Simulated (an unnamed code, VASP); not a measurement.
**CaS: VASP beside the unnamed code**

```
Ca S
1.0
    -2.02399    2.02399    2.86126
     2.02399   -2.02399    2.86126
     2.02399    2.02399   -2.86126
Ca S
1 1
Direct
  0.00000 0.00000 0.00000
  0.50000 0.50000 0.00000
```

Alike in both runs: functional PBE; k mesh 4 × 4 × 4; occupations gaussian, width 0.15 eV; no spin polarisation.

The unnamed code relaxed the structure, and its values are those at the end. VASP's run is a single point on that final structure, the one shown.

```csv
,VASP,unnamed code
version,VASP 6.6.1,unnamed code
potentials or method,"VASP PAW PBE potentials, release 64 (Ca_sv, S), cutoff 500 eV","scalar-relativistic, plane waves, PAW"
valence electrons in the cell,16,16
```

|  | VASP | unnamed code | unnamed code less VASP |
| --- | --- | --- | --- |
| gap on the k mesh at the Fermi level (eV) | 2.38 | 2.39 | +0.005 |
| least direct gap on the mesh (eV) | 3.18 | 3.18 | +0.005 |
| pressure (GPa) | -0.1 | -0.3 | -0.14 |

With one functional, cell and mesh, what is left measures potentials, basis and numerics.

The k mesh is coarse, so the values compare programs but aren't converged.

Time and hardware:

|  | VASP | unnamed code |
| --- | --- | --- |
| wall time | not given | 4 s |
| run on | 1 core | 1 thread |
| processor | AMD EPYC 7R43 (Zen 3) | Arm Neoverse V2 |
| launch command | `mpirun -np 1 vasp_std > vasp.out` | `dft run input.yaml --threads 1 --pin off --max-ram 2560MiB --backend cpu --events-out ev --progress --plain --runs-dir out` |

Each run was timed once on a host shared with other jobs, which can slow it. The unnamed code's time covers its whole relaxation, of 6 steps. The unnamed code was a development build.
